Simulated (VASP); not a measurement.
A run of VASP 6.6.1 is set up as follows.

File INCAR:

```
PREC = Accurate ; ENCUT = 520
EDIFF = 1E-7 ; ISMEAR = 0
SIGMA = 0.1 ; LREAL = F
LASPH = T ; NELM = 80
ALGO = Fast ; ISIF = 2
LWAVE = F ; LCHARG = F
GGA = PE ; NBANDS = 38
```

File KPOINTS:

```
Automatic mesh
0
Gamma
  14 14 14
```

File POSCAR:

```
TaMo2Au2
1.0
   -1.9151885772      1.9151885772      6.3736905282
    1.9151885772     -1.9151885772      6.3736905282
    1.9151885772      1.9151885772     -6.3736905282
Ta Mo Au
1 2 2
Direct
    0.0000000000      0.0000000000      0.0000000000
    0.5875460293      0.5875460293      0.0000000000
    0.4124539707      0.4124539707      0.0000000000
    0.7500000000      0.2500000000      0.5000000000
    0.2500000000      0.7500000000      0.5000000000
```

Potentials or basis: VASP PAW PBE potentials, release 64 (Ta_pv, Mo_sv, Au).

Launch:

```sh
$ cat potpaw_PBE.64/Ta_pv/POTCAR potpaw_PBE.64/Mo_sv/POTCAR potpaw_PBE.64/Au/POTCAR > POTCAR
$ mpirun -np 1 vasp_std > vasp.out
```

Problem. Estimate the pressure.

Solution. 0.2 GPa.

Problem. Estimate the largest force.

Solution. 0.191 eV/Å.

Problem. What does it give for the band gap on the k mesh?

Solution. Zero (an odd number of electrons rules out a gap without spin polarisation).

Forces in eV/Å, atoms in the order of the input:
```
Ta   0.000  0.000  0.000
Mo   0.000  0.000  0.191
Mo   0.000  0.000 -0.191
Au   0.000  0.000  0.000
Au   0.000  0.000  0.000
```

Caveat: spin-orbit coupling is left out, which moves the levels of the heavy elements.

The PBE single point behind this (5 atoms in its input) needed 35 min of wall time on one MPI rank of Intel Xeon 6975P-C (Granite Rapids). The host was shared, so the time is rough.
